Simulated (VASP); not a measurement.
TiC: elastic constants with LDA

TiC:

```
Ti C
1.0
     0.00000    2.16572    2.16572
     2.16572    0.00000    2.16572
     2.16572    2.16572    0.00000
Ti C
1 1
Direct
  0.00000 0.00000 0.00000
  0.50000 0.50000 0.50000
```

```
Program                   : VASP 6.6.1
Task                      : elastic constants
Functional                : LDA
Potentials or basis       : VASP PAW LDA potentials, release 64 (Ti_sv, C)
Cutoff                    : 600 eV
k mesh                    : 16 × 16 × 16
Occupations               : fermi-dirac, width 0.15 eV
Spin                      : no spin polarisation
Dipole correction         : no
Ions in elastic constants : relaxed
Further INCAR settings    : ALGO = Normal; EDIFF = 1e-08; IBRION = 6; POTIM = 0.015; NSW = 1; ISIF = 3
```

```
Elastic constants C11, C12, C44 : 477, 107, 168 GPa
Voigt bulk modulus              : 231 GPa
Highest phonon frequency at Γ   : 506 cm⁻¹
```

Phonon frequencies in cm⁻¹ (negative: imaginary):
```csv
q point,frequencies
"(0.000, 0.000, 0.000)",0 0 0 506 506 506
```

Elastic tensor in Voigt notation (GPa, in the Cartesian axes of the cell as first typed):
```
477 107 107   0   0   0
107 477 107   0   0   0
107 107 477   0   0   0
  0   0   0 168   0   0
  0   0   0   0 168   0
  0   0   0   0   0 168
```

Clamped-ion elastic tensor (GPa):
```
477 107 107   0   0   0
107 477 107   0   0   0
107 107 477   0   0   0
  0   0   0 168   0   0
  0   0   0   0 168   0
  0   0   0   0   0 168
```

It took 22 min on 1 thread of Oxide Virtual Turin-like Processor, on a shared host, peak memory 0.63 GiB.

On the elastic constants: the cell is under a tension of 12.0 GPa (a pressure of −12.0 GPa), the mean of the first three numbers on the first "in kB" line of OUTCAR. By convention, VASP's IBRION = 6 tables give the curvature of the energy in logarithmic strain, while the moduli and stability follow from the slopes of stress against strain. In a stressed cell the two differ by the pressure in the nine constants of the upper-left block (C11, C12, …, C33). So 12.0 GPa was taken from those nine, and the others, such as C44, are unchanged. That makes C11 477 GPa in place of 489, and the Voigt bulk modulus 231 GPa in place of 243.

Caveat: the cell is under stress, which shifts elastic constants.
